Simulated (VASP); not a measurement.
# La (P6_3/mmc) in VASP: notebook

Runs on La. Level: PBE. Tasks: single point.

Everything below comes from runs of VASP 6.6.1. Logs are shortened: lines on timing, memory, paths and dates and some standing lists are left out, and cuts for length are marked.

## (1) The cell of the first run

It takes space group P6_3/mmc (No. 194, hexagonal). The conventional cell has a = 3.925 Å, b = 3.925 Å, c = 6.331 Å, α = 90.00°, β = 90.00°, γ = 120.00°. La (site symmetry -6m2) has 12 La at 3.89 to 3.92 Å within 5.1 Å.

## (2) Single point, PBE, collinear spin (42.22 Å³/atom)

File INCAR:

```
ALGO = Normal ; EDIFF = 1E-6
ENCUT = 500 ; GGA = PE
GGA_COMPAT = F ; ISIF = 2
ISMEAR = -1 ; ISPIN = 2
LASPH = T ; LCHARG = F
LMAXMIX = 6 ; LORBIT = 11
LREAL = F ; LWAVE = F
MAGMOM = 1 1 ; NBANDS = 22
NELM = 200 ; PREC = Accurate
SIGMA = 0.05
```

File KPOINTS:

```
k-points
0
Gamma
  11 11 6
```

File POSCAR:

```
La
1.0
    3.9245039355      0.0000000000      0.0000000000
   -1.9622519677      3.3987201054      0.0000000000
    0.0000000000      0.0000000000      6.3309708505
La
2
Direct
    0.3333333333      0.6666666667      0.2500000000
    0.6666666667      0.3333333333      0.7500000000
```

Potentials or basis: VASP PAW PBE potentials, release 64 (La).

Run with:

```console
$ cat potpaw_PBE.64/La/POTCAR > POTCAR
$ mpirun -np 1 vasp_std > vasp.out
```

OUTCAR:

```text
EDIFF = 1E-6
   ENCUT = 500
   GGA = PE
   ISIF = 2
   ISMEAR = -1
   ISPIN = 2
   LASPH = T
   LORBIT = 11
   LREAL = F
   NELM = 200
   PREC = Accurate

 ion  position               nearest neighbor table
   1  0.333  0.667  0.250-
   2  0.667  0.333  0.750-

  LATTYP: Found a hexagonal cell.
 ALAT       =     3.9245039355
 C/A-ratio  =     1.6131900884

  Lattice vectors:

 A1 = (   3.9245039355,   0.0000000000,   0.0000000000)
 A2 = (  -1.9622519677,   3.3987201054,   0.0000000000)
 A3 = (   0.0000000000,   0.0000000000,   6.3309708505)

Analysis of symmetry for initial positions (statically):
=====================================================================
 Subroutine PRICEL returns:
 Original cell was already a primitive cell.

 Routine SETGRP: Setting up the symmetry group for a
 hexagonal supercell.

 Subroutine GETGRP returns: Found 24 space group operations
 (whereof 12 operations were pure point group operations)
 out of a pool of 24 trial point group operations.

The static configuration has the point symmetry D_3d.
 The point group associated with its full space group is D_6h.

Analysis of symmetry for dynamics (positions and initial velocities):
=====================================================================
 Subroutine PRICEL returns:
 Original cell was already a primitive cell.

 Routine SETGRP: Setting up the symmetry group for a
 hexagonal supercell.

 Subroutine GETGRP returns: Found 24 space group operations
 (whereof 12 operations were pure point group operations)
 out of a pool of 24 trial point group operations.

The dynamic configuration has the point symmetry D_3d.
 The point group associated with its full space group is D_6h.

Analysis of structural, dynamic, and magnetic symmetry:
=====================================================================
 Subroutine PRICEL returns:
 Original cell was already a primitive cell.

 Routine SETGRP: Setting up the symmetry group for a
 hexagonal supercell.

 Subroutine GETGRP returns: Found 24 space group operations
 (whereof 12 operations were pure point group operations)
 out of a pool of 24 trial point group operations.

The overall configuration has the point symmetry D_3d.
 The point group associated with its full space group is D_6h.

 Subroutine INISYM returns: Found 24 space group operations
 (whereof 12 operations are pure point group operations),
 and found     1 'primitive' translations

----------------------------------------------------------------------------------------

                                     Primitive cell

  volume of cell :      84.4443

  direct lattice vectors                    reciprocal lattice vectors
     3.924503936  0.000000000  0.000000000     0.254809274  0.147114203  0.000000000
    -1.962251968  3.398720105  0.000000000     0.000000000  0.294228406  0.000000000
     0.000000000  0.000000000  6.330970850     0.000000000  0.000000000  0.157953657

  length of vectors
     3.924503936  3.924503935  6.330970850     0.294228406  0.294228406  0.157953657

  position of ions in fractional coordinates (direct lattice)
     0.333333333  0.666666667  0.250000000
     0.666666667  0.333333333  0.750000000

  ion indices of the primitive-cell ions
   primitive index   ion index
                 1           1
                 2           2

----------------------------------------------------------------------------------------

 KPOINTS: k-points

Automatic generation of k-mesh.
 Grid dimensions read from file:
 generate k-points for:   11   11    6

 Generating k-lattice:

  Cartesian coordinates                     Fractional coordinates (reciprocal lattice)
     0.023164479  0.013374018  0.000000000     0.090909091  0.000000000  0.000000000
     0.000000000  0.026748037  0.000000000     0.000000000  0.090909091  0.000000000
     0.000000000  0.000000000  0.026325610     0.000000000  0.000000000  0.166666667

  Length of vectors
     0.026748037  0.026748037  0.026325610

  Shift w.r.t. Gamma in fractional coordinates (k-lattice)
     0.000000000  0.000000000  0.000000000

 Subroutine IBZKPT returns following result:
 ===========================================

 Found     64 irreducible k-points:

 Following reciprocal coordinates:
            Coordinates               Weight
  0.000000  0.000000  0.000000      1.000000
  0.090909  0.000000  0.000000      6.000000
  0.181818  0.000000  0.000000      6.000000
  0.272727  0.000000  0.000000      6.000000
  0.363636  0.000000  0.000000      6.000000
  0.454545 -0.000000  0.000000      6.000000
[... 16 lines left out ...]
  0.090909  0.090909  0.166667     12.000000
  0.181818  0.090909  0.166667     24.000000
 [... further k-points ...]
   k-points           NKPTS =     64   k-points in BZ     NKDIM =     64   number of bands    NBANDS=     22
   number of dos      NEDOS =    301   number of ions     NIONS =      2
   total plane-waves  NPLWV =  43200
   dimension x,y,z NGX =    30 NGY =   30 NGZ =   48
   dimension x,y,z NGXF=    60 NGYF=   60 NGZF=   96
   ions per type =               2
   NGX,Y,Z   is equivalent  to a cutoff of  12.71, 12.71, 12.60 a.u.
   NGXF,Y,Z  is equivalent  to a cutoff of  25.42, 25.42, 25.21 a.u.
 SYSTEM =  unknown system
   PREC   = accura    normal or accurate (medium, high low for compatibility)
   ISTART =      0    job   : 0-new  1-cont  2-samecut
   ICHARG =      2    charge: 1-file 2-atom 10-const
   ISPIN  =      2    spin polarized calculation?
   LNONCOLLINEAR =      F non collinear calculations
   LSORBIT =      F    spin-orbit coupling
   LASPH  =      T    aspherical Exc in radial PAW
   ENCUT  =  500.0 eV  36.75 Ry    6.06 a.u.   7.16  7.16 11.54*2*pi/ulx,y,z
   NELM   =    200;   NELMIN=  2; NELMDL= -5     # of ELM steps
   EDIFF  = 0.1E-05   stopping-criterion for ELM
   LREAL  =      F    real-space projection
   EDIFFG = 0.1E-04   stopping-criterion for IOM
   NSW    =      0    number of steps for IOM
   IBRION =     -1    ionic relax: 0-MD 1-quasi-New 2-CG
   NFREE  =      0    steps in history (QN), initial steepest desc. (CG)
   ISIF   =      2    stress and relaxation
   ISYM   =      2    0-nonsym 1-usesym 2-fastsym
   POTIM  = 0.5000    time-step for ionic-motion
   TEBEG  =    0.0;   TEEND  =   0.0 temperature during run
   PSTRESS=    0.0 pullay stress
   NELECT =      22.0000    total number of electrons
   NUPDOWN=      -1.0000    fix difference up-down
   EMIN   =  10.00;   EMAX   =-10.00  energy-range for DOS
   EFERMI =   0.00;   METHOD = LEGACY
   ISMEAR =    -1;   SIGMA  =   0.05  broadening in eV -4-tet -1-fermi 0-gaus
   EFERMI_NEDOS =   21; number of points for ismear=-14 and -15
   IALGO  =     38    algorithm
   IMIX   =      4    mixing-type and parameters
     AMIX     =   0.40;   BMIX     =  1.00
     AMIX_MAG =   1.60;   BMIX_MAG =  1.00
  volume/ion in A,a.u.               =      42.22       284.93
  Fermi-wavevector in a.u.,A,eV,Ry     =   1.045584  1.975867 14.874511  1.093246
  Thomas-Fermi vector in A             =   2.180386
   LORBIT       =     11    0 simple, 1 ext, 2 COOP (PROOUT), +10 PAW based schemes
   GGA     = PE    functional components
   LHFCALC =     F    Hartree Fock is set to
   AEXX    =    0.0000 exact exchange contribution
   IVDW    =     0    specifies the selected vdW correction
   LEPSILON=     F    determine dielectric tensor
   LRPA    =     F    only Hartree local field effects (RPA)
 spin polarized calculation
  energy-cutoff  :      500.00
  volume of cell :       84.44
 maximum number of plane-waves:      2165
 NGX is ok and might be reduce to    30

 number of electron      21.9999997 magnetization       0.0002219

 Free energy of the ion-electron system (eV)
  ---------------------------------------------------
  ext. energy  EPLUGINS =         0.00000000
  ---------------------------------------------------
  free energy    TOTEN  =        -9.65321409 eV

  energy without entropy =       -9.61417327  energy(sigma->0) =       -9.63369368

 E-fermi :   6.6957     XC(G=0):  -9.0555

 val. band max:        6.6706785866   @ k =   0.2727   0.0909   0.5000
 cond. band min:       6.7016090852   @ k =   0.3636   0.1818   0.5000
 fundamental gap:      0.0309304986
 Fermi energy:         6.6956962566

 spin component 1

 k-point     1 :       0.0000    0.0000    0.0000
  band No.  band energies     occupation
      1     -26.3756      1.00000
      2     -26.2545      1.00000
      3     -10.5169      1.00000
      4      -9.7096      1.00000
      5      -9.7096      1.00000
      6      -9.5797      1.00000
[... 14 lines left out ...]
     21       8.2518      0.00000
     22       8.2519      0.00000
[... 552 lines left out ...]
  band No.  band energies     occupation
      1     -26.3211      1.00000
      2     -26.2409      1.00000
      3     -10.3400      1.00000
      4     -10.0034      1.00000
      5      -9.9609      1.00000
      6      -9.8003      1.00000
[... 14 lines left out ...]
     21       8.4437      0.00000
     22       8.4685      0.00000

 [... further k-points ...]

 spin component 2

 k-point     1 :       0.0000    0.0000    0.0000
  band No.  band energies     occupation
      1     -26.3757      1.00000
      2     -26.2546      1.00000
      3     -10.5168      1.00000
      4      -9.7096      1.00000
      5      -9.7096      1.00000
      6      -9.5797      1.00000
[... 14 lines left out ...]
     21       8.2517      0.00000
     22       8.2517      0.00000
[... 552 lines left out ...]
  band No.  band energies     occupation
      1     -26.3211      1.00000
      2     -26.2409      1.00000
      3     -10.3400      1.00000
      4     -10.0033      1.00000
      5      -9.9609      1.00000
      6      -9.8003      1.00000
[... 14 lines left out ...]
     21       8.4446      0.00000
     22       8.4692      0.00000

 [... further k-points ...]

------------------------ aborting loop because EDIFF is reached ----------------------------------------

  FORCE on cell =-STRESS in cart. coord.  units (eV):
  Direction    XX          YY          ZZ          XY          YZ          ZX
  --------------------------------------------------------------------------------------
  -------------------------------------------------------------------------------------
  Total       -1.2654576     -1.2654576     -1.4396956     -0.0000000      0.0000000     -0.0000000
  in kB      -24.0097537    -24.0097537    -27.3156025     -0.0000000      0.0000000     -0.0000000
  external PRESSURE =     -25.1117033 kB  Pullay stress =       0.0000000 kB

 VOLUME and BASIS-vectors are now :
 -----------------------------------------------------------------------------
  energy-cutoff  :      500.00
  volume of cell :       84.44
      direct lattice vectors                 reciprocal lattice vectors
     3.924503936  0.000000000  0.000000000     0.254809274  0.147114203  0.000000000
    -1.962251968  3.398720105  0.000000000     0.000000000  0.294228406  0.000000000
     0.000000000  0.000000000  6.330970850     0.000000000  0.000000000  0.157953657

 POSITION                                       TOTAL-FORCE (eV/Angst)
 -----------------------------------------------------------------------------------
     -0.00000      2.26581      1.58274        -0.000000      0.000000      0.000000
      1.96225      1.13291      4.74823         0.000000     -0.000000      0.000000
 -----------------------------------------------------------------------------------
    total drift:                               -0.000000      0.000000     -0.000000

  FREE ENERGIE OF THE ION-ELECTRON SYSTEM (eV)
  ---------------------------------------------------
  free  energy   TOTEN  =        -9.6532140933 eV

  energy  without entropy=       -9.6141732747  energy(sigma->0) =       -9.63369368

 total charge

# of ion       s       p       d       f       tot
--------------------------------------------------
    1        2.062   5.576   0.790   0.071   8.498
    2        2.062   5.576   0.790   0.071   8.498
--------------------------------------------------
tot          4.123  11.152   1.579   0.142  16.996

 magnetization (x)

# of ion       s       p       d       f       tot
--------------------------------------------------
    1       -0.000   0.000   0.000  -0.000   0.000
    2       -0.000   0.000   0.000  -0.000   0.000
--------------------------------------------------
tot         -0.000   0.000   0.000  -0.000   0.000
```

Wall time 8.2 min (1 thread of Intel Xeon 6975P-C (Granite Rapids), shared host); peak memory 0.35 GiB.

What came out:

- Free energy: -9.6532 eV
- Pressure: -2.5 GPa
- Band gap on the k mesh: zero (filled and empty bands overlap)
- Net moment: 0.00 μB per cell
- Valence electrons inside the program's atomic spheres: La 8.50

Levels at points of the mesh, in eV from the Fermi level:
Spin up:
```tsv
k point	band 9	band 10	band 11	band 12	band 13	band 14
(0.00, 0.00, 0.00)	-3.21	-1.60	1.04	1.24	1.24	1.35
(0.00, 0.00, 0.50)	-1.99	-1.99	0.52	0.52	1.29	1.29
```
Spin down:
```
           k point  band 9  band 10  band 11  band 12  band 13  band 14
(0.00, 0.00, 0.00)   -3.21    -1.60     1.04     1.24     1.24     1.35
(0.00, 0.00, 0.50)   -1.99    -1.99     0.52     0.52     1.29     1.29
```

Caveat: spin-orbit coupling is left out, which moves the levels of the heavy elements.

(Part 1 of 2 ends here.)

The gap in the log of VASP goes by the Fermi energy; the results here count the filled bands.